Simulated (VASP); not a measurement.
# InAs (F-43m) in VASP: vibrations by perturbation theory with LDA

Aim: the vibrations by perturbation theory of InAs with LDA.

All numbers are computed with VASP 6.6.1; they aren't measurements. Logs are shortened: lines on timing, memory, paths and dates and some standing lists are left out, and cuts for length are marked.

### Step 1. The cell of the first run

Symmetry: F-43m, No. 216, cubic system. The conventional cell has a = 5.863 Å, b = 5.863 Å, c = 5.863 Å, α = 90.00°, β = 90.00°, γ = 90.00°. In (site symmetry -43m) has 4 As at 2.54 Å within 3.4 Å. Within 3.4 Å of As (site symmetry -43m) lie 4 In at 2.54 Å.

### Step 2. Vibrations by perturbation theory, LDA

INCAR reads:

```
SYSTEM = InAs
PREC     = Accurate       ! precision mode
ENCUT    = 520            ! plane-wave cutoff, eV
EDIFF    = 1E-8           ! SCF threshold, eV
ISMEAR   = -1             ! smearing method
SIGMA    = 0.15           ! smearing width, eV
LREAL    = .False.        ! projectors in reciprocal space
LASPH    = .True.         ! aspherical terms in the spheres
NELM     = 100            ! most SCF steps
ALGO     = Normal         ! electronic algorithm
ISIF     = 2              ! what is computed and relaxed
LWAVE    = .False.        ! write WAVECAR
LCHARG   = .False.        ! write CHGCAR
GGA      = CA             ! functional
IBRION   = 8              ! ionic algorithm
NSW      = 1              ! ionic steps
```

KPOINTS reads:

```
Automatic mesh
0
Gamma
  12 12 12
  0 0 0
```

POSCAR reads:

```
InAs
1.0
    0.0000000000      2.9317032561      2.9317032561
    2.9317032561      0.0000000000      2.9317032561
    2.9317032561      2.9317032561      0.0000000000
In As
1 1
Direct
    0.0000000000      0.0000000000      0.0000000000
    0.7500000000      0.7500000000      0.7500000000
```

Potentials or basis: VASP PAW LDA potentials, release 64 (In_d, As).

Run with:

```sh
> cat potpaw_LDA.64/In_d/POTCAR potpaw_LDA.64/As/POTCAR > POTCAR
> mpirun -np 1 vasp_std > vasp.out
```

OUTCAR:

```text
SYSTEM = InAs
   PREC = Accurate
   ENCUT = 520
   EDIFF = 1E-8
   ISMEAR = -1
   LREAL = .False.
   LASPH = .True.
   NELM = 100
   ISIF = 2
   GGA = CA
   IBRION = 8
   NSW = 1

 ion  position               nearest neighbor table
   1  0.000  0.000  0.000-   2 2.54   2 2.54   2 2.54   2 2.54
   2  0.750  0.750  0.750-   1 2.54   1 2.54   1 2.54   1 2.54

  LATTYP: Found a face centered cubic cell.
 ALAT       =     5.8634065122

  Lattice vectors:

 A1 = (   0.0000000000,   2.9317032561,   2.9317032561)
 A2 = (   2.9317032561,   0.0000000000,   2.9317032561)
 A3 = (   2.9317032561,   2.9317032561,   0.0000000000)

Analysis of symmetry for initial positions (statically):
=====================================================================
 Subroutine PRICEL returns:
 Original cell was already a primitive cell.

 Routine SETGRP: Setting up the symmetry group for a
 face centered cubic supercell.

 Subroutine GETGRP returns: Found 24 space group operations
 (whereof 24 operations were pure point group operations)
 out of a pool of 48 trial point group operations.

The static configuration has the point symmetry T_d .

Analysis of symmetry for dynamics (positions and initial velocities):
=====================================================================
 Subroutine PRICEL returns:
 Original cell was already a primitive cell.

 Routine SETGRP: Setting up the symmetry group for a
 face centered cubic supercell.

 Subroutine GETGRP returns: Found 24 space group operations
 (whereof 24 operations were pure point group operations)
 out of a pool of 48 trial point group operations.

The dynamic configuration has the point symmetry T_d .

 Subroutine INISYM returns: Found 24 space group operations
 (whereof 24 operations are pure point group operations),
 and found     1 'primitive' translations

----------------------------------------------------------------------------------------

                                     Primitive cell

  volume of cell :      50.3953

  direct lattice vectors                    reciprocal lattice vectors
     0.000000000  2.931703256  2.931703256    -0.170549321  0.170549321  0.170549321
     2.931703256  0.000000000  2.931703256     0.170549321 -0.170549321  0.170549321
     2.931703256  2.931703256  0.000000000     0.170549321  0.170549321 -0.170549321

  length of vectors
     4.146054506  4.146054506  4.146054506     0.295400089  0.295400089  0.295400089

  position of ions in fractional coordinates (direct lattice)
     0.000000000  0.000000000  0.000000000
     0.750000000  0.750000000  0.750000000

  ion indices of the primitive-cell ions
   primitive index   ion index
                 1           1
                 2           2

----------------------------------------------------------------------------------------

 KPOINTS: Automatic mesh

Automatic generation of k-mesh.
 Grid dimensions read from file:
 generate k-points for:   12   12   12

 Generating k-lattice:

  Cartesian coordinates                     Fractional coordinates (reciprocal lattice)
    -0.014212443  0.014212443  0.014212443     0.083333333  0.000000000  0.000000000
     0.014212443 -0.014212443  0.014212443     0.000000000  0.083333333  0.000000000
     0.014212443  0.014212443 -0.014212443     0.000000000  0.000000000  0.083333333

  Length of vectors
     0.024616674  0.024616674  0.024616674
[... 83 lines left out ...]
   LEPSILON=     F    determine dielectric tensor
   LRPA    =     F    only Hartree local field effects (RPA)
 non-spin polarized calculation
  energy-cutoff  :      520.00
  volume of cell :       50.40
 maximum number of plane-waves:      1380
   NGX = 15   NGY = 15   NGZ = 15

--------------------------------------- Ionic step        1  -------------------------------------------

 number of electron      18.0000005 magnetization

 Free energy of the ion-electron system (eV)
  ---------------------------------------------------
  ext. energy  EPLUGINS =         0.00000000
  ---------------------------------------------------
  free energy    TOTEN  =        -8.94976986 eV

  energy without entropy =       -8.94779955  energy(sigma->0) =       -8.94878470

 E-fermi :   5.7614     XC(G=0):  -9.8138

 val. band max:        5.4220267274   @ k =   0.0000   0.0000   0.0000
 cond. band min:       6.3444336273   @ k =   0.0833   0.0000   0.0000
 fundamental gap:      0.9224068999
 Fermi energy:         5.7613664326

 k-point     1 :       0.0000    0.0000    0.0000
  band No.  band energies     occupation
      1      -9.2466      2.00000
      2      -9.2466      2.00000
      3      -9.2466      2.00000
      4      -9.0739      2.00000
      5      -9.0739      2.00000
      6      -7.2163      2.00000
      7       5.3422      1.88473
      8       5.3422      1.88473
      9       5.3422      1.88473
     10       5.4220      1.81141
     11       9.1947      0.00000
     12       9.1947      0.00000
     13       9.1947      0.00000
[... 354 lines left out ...]
  band No.  band energies     occupation
      1      -9.4412      2.00000
      2      -9.1945      2.00000
      3      -9.1856      2.00000
      4      -9.0740      2.00000
      5      -9.0659      2.00000
      6      -5.2435      2.00000
      7      -0.8220      2.00000
      8       2.6155      2.00000
      9       3.8712      1.99999
     10       7.6490      0.00001
     11       9.6336      0.00000
     12      10.8031      0.00000
     13      12.5662      0.00000

 [... further k-points ...]

------------------------ aborting loop because EDIFF is reached ----------------------------------------

  FORCE on cell =-STRESS in cart. coord.  units (eV):
  Direction    XX          YY          ZZ          XY          YZ          ZX
  --------------------------------------------------------------------------------------
  -------------------------------------------------------------------------------------
  Total        1.9615747      1.9615747      1.9615747      0.0000000      0.0000000      0.0000000
  in kB       62.3627705     62.3627705     62.3627705      0.0000000      0.0000000      0.0000000
  external PRESSURE =      62.3627705 kB  Pullay stress =       0.0000000 kB

 VOLUME and BASIS-vectors are now :
 -----------------------------------------------------------------------------
  energy-cutoff  :      520.00
  volume of cell :       50.40
      direct lattice vectors                 reciprocal lattice vectors
     0.000000000  2.931703256  2.931703256    -0.170549321  0.170549321  0.170549321
     2.931703256  0.000000000  2.931703256     0.170549321 -0.170549321  0.170549321
     2.931703256  2.931703256  0.000000000     0.170549321  0.170549321 -0.170549321

 POSITION                                       TOTAL-FORCE (eV/Angst)
 -----------------------------------------------------------------------------------
      0.00000      0.00000      0.00000         0.000000      0.000000      0.000000
      4.39755      4.39755      4.39755        -0.000000     -0.000000     -0.000000
 -----------------------------------------------------------------------------------
    total drift:                               -0.000000     -0.000000     -0.000000

  FREE ENERGIE OF THE ION-ELECTRON SYSTEM (eV)
  ---------------------------------------------------
  free  energy   TOTEN  =        -8.9497698573 eV

  energy  without entropy=       -8.9477995492  energy(sigma->0) =       -8.94878470

[... ionic steps 2 to 3 ...]

--------------------------------------- Ionic step        4  -------------------------------------------

------------------------ aborting loop because EDIFF is reached ----------------------------------------

[... ionic steps 5 to 6 ...]

--------------------------------------- Ionic step        7  -------------------------------------------

 Free energy of the ion-electron system (eV)
  ---------------------------------------------------
  ---------------------------------------------------
  free energy    TOTEN  =        -0.04631320 eV

  energy without entropy =       -0.04631320

------------------------ aborting loop because EDIFF is reached ----------------------------------------

 INTERNAL STRAIN TENSOR  FOR ION    2  DIRECTION 1   (eV/Angst):
 -----------------------------------------------------------------------------
    -0.00372  0.00000  0.00000
     0.00000  0.00244 11.36353
     0.00000 11.36353  0.00244

 INTERNAL STRAIN TENSOR FOR ION    2 for displacements in x,y,z  (eV/Angst):
          X           Y           Z          XY          YZ          ZX
  --------------------------------------------------------------------------------
  x     0.00000     0.00000     0.00000     0.00000    11.36353     0.00000
  y    -0.00000     0.00000    -0.00000     0.00000     0.00000    11.36353
  z     0.00000     0.00000     0.00000    11.36353     0.00000     0.00000

 SECOND DERIVATIVES (NOT SYMMETRIZED)
 ------------------------------------
               1X          1Y          1Z          2X          2Y          2Z
  1X    -9.651065    0.000000    0.000000    9.651065    0.000000    0.000000
  1Y     0.000000   -9.651065    0.000000    0.000000    9.651065    0.000000
  1Z     0.000000    0.000000   -9.651065    0.000000    0.000000    9.651065
  2X     9.618420    0.000000    0.000000   -9.618420    0.000000    0.000000
  2Y     0.000000    9.618420    0.000000    0.000000   -9.618420    0.000000
  2Z     0.000000    0.000000    9.618420    0.000000    0.000000   -9.618420

 Eigenvectors and eigenvalues of the dynamical matrix
 ----------------------------------------------------

   1 f  =    7.205462 THz    45.273254 2PiTHz  240.348347 cm-1    29.799384 meV
             X         Y         Z           dx          dy          dz
      0.000000  0.000000  0.000000     0.000000    0.629025    0.000000
      4.397555  4.397555  4.397555     0.000000   -0.777385    0.000000
[... 21 lines left out ...]
   6 f/i=    0.005969 THz     0.037506 2PiTHz    0.199113 cm-1     0.024687 meV
             X         Y         Z           dx          dy          dz
      0.000000  0.000000  0.000000     0.000000    0.000000    0.777385
      4.397555  4.397555  4.397555     0.000000    0.000000    0.629025

--------------------------------------------------------------------------------------------------------

 ELASTIC MODULI CONTR FROM IONIC RELAXATION (kBar)
 Direction    XX          YY          ZZ          XY          YZ          ZX
 --------------------------------------------------------------------------------
 XX          -0.0000     -0.0000     -0.0000     -0.0000      0.0000      0.0000
 YY          -0.0000     -0.0000     -0.0000     -0.0000     -0.0000     -0.0000
 ZZ          -0.0000     -0.0000     -0.0000     -0.0000     -0.0000      0.0000
 XY          -0.0000     -0.0000     -0.0000   -421.1108     -0.0000      0.0000
 YZ           0.0000     -0.0000     -0.0000     -0.0000   -421.1108      0.0000
 ZX           0.0000     -0.0000      0.0000      0.0000      0.0000   -421.1108
 --------------------------------------------------------------------------------
```

Wall time 6.4 min (1 thread of Intel Xeon 8481C, shared host); peak memory 0.52 GiB.

Results:

- Highest phonon frequency at Γ, LO-TO splitting left out: 240 cm⁻¹

Phonon frequencies in cm⁻¹ (negative: imaginary):
| q point | frequencies |
| --- | --- |
| (0.000, 0.000, 0.000) | 0 0 0 240 240 240 |

Caveat: the cell stands under pressure or tension, which shifts response properties; spin-orbit coupling is left out, which moves the levels of the heavy elements.
